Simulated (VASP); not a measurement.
Crystal: SnAs.

```xyz
2
Lattice="0.0000 2.9012 2.9012 2.9012 0.0000 2.9012 2.9012 2.9012 0.0000" Properties=species:S:1:pos:R:3 pbc="T T T"
Sn    0.0000    0.0000    0.0000
As    2.9012    2.9012    2.9012
```

* Program: VASP 6.6.1
* Task: relaxation of cell and atoms
* Functional: LDA
* Potentials or basis: VASP PAW LDA potentials, release 64 (Sn_d, As)
* Cutoff: 500 eV
* k mesh: 12 × 12 × 12
* Occupations: gaussian, width 0.1 eV
* Spin: no spin polarisation

At the start: pressure -4.5 GPa; volume 24.42 Å³/atom.

Q: How do energy, volume and symmetry change on relaxing?

A: Over 3 steps the energy falls by 23.7 meV/atom and the volume is 22.83 Å³/atom (-6.5 %); space group Fm-3m (No. 225, to 0.1 Å) before and after.

The path:
| step | energy change (eV) | largest force (eV/Å) | pressure (GPa) | volume (Å³) |
| --- | --- | --- | --- | --- |
| 1 | 0.0000 | 0.0000 | -4.47 | 48.84 |
| 2 | -0.0351 | 0.0000 | 2.77 | 44.18 |
| 3 | -0.0474 | 0.0000 | -0.01 | 45.66 |

Final structure:
```
Sn As
1.0
     0.00000    2.83678    2.83678
     2.83678    0.00000    2.83678
     2.83678    2.83678    0.00000
Sn As
1 1
Direct
  0.00000 0.00000 0.00000
  0.50000 0.50000 0.50000
```

Caveat: an odd number of electrons without spin polarisation forces a metal; a magnetic or distorted state may lie lower.

The LDA cell relaxation behind this (2 atoms in its input) took 85 s (wall time) on one MPI rank of Intel Xeon Platinum 8259CL (Skylake/Cascade Lake). The command was `mpirun -np 1 vasp_std > vasp.out`. The host was shared with other jobs, which can slow a run.
